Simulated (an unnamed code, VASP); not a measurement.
One calculation of P, two programs

```
CELL_PARAMETERS angstrom
1.65871 -5.14536 0.00000
1.65871 5.14536 0.00000
0.00000 0.00000 4.19717
ATOMIC_POSITIONS crystal
P 0.11299 0.88701 0.87696
P 0.61299 0.38701 0.62304
P 0.88701 0.11299 0.12304
P 0.38701 0.61299 0.37696
```

Change from the starting cell: mode 11 (443.5 1/cm) frozen in, largest displacement -0.225 Å.

Alike in both runs: task single point; functional PBEsol; k mesh 16 × 16 × 12; occupations gaussian, width 0.15 eV; no spin polarisation.

```csv
,VASP,unnamed code
version,VASP 6.6.1,unnamed code
potentials or method,"VASP PAW PBE potentials, release 64 (P)","scalar-relativistic, plane waves, PAW"
plane-wave cutoff (eV),520,420
valence electrons in the cell,20,20
```

The unnamed code gave:

- gap on the k mesh at the Fermi level (eV): none
- pressure (GPa): 16.0
- traceless stress, the component that is largest in VASP (GPa): -24.29
- rms of the force components (eV/Å): 3.353

Question: Estimate VASP's values.

Answer: gap on the k mesh at the Fermi level (eV): none; pressure (GPa): 15.7; traceless stress, the component that is largest in VASP (GPa): -23.85; rms of the force components (eV/Å): 3.332.

VASP's potentials were made for PBE, not for PBEsol. Atom by atom the forces differ by 0.021 eV/Å (rms over components). A gap of «none» marks a metal or a gap that the smearing closes.

Run times:

- unnamed code: 7.1 s of wall time on 2 threads of an AMD EPYC 9R45 (Zen 5), started by `dft run input.yaml --threads 2 --pin off --max-ram 5120MiB --backend cpu --events-out ev --progress --plain --runs-dir out`.

Each time is that of a single run on a host shared with other jobs, which can slow it. A run may also have computed things that aren't shown. The unnamed code was a development build.
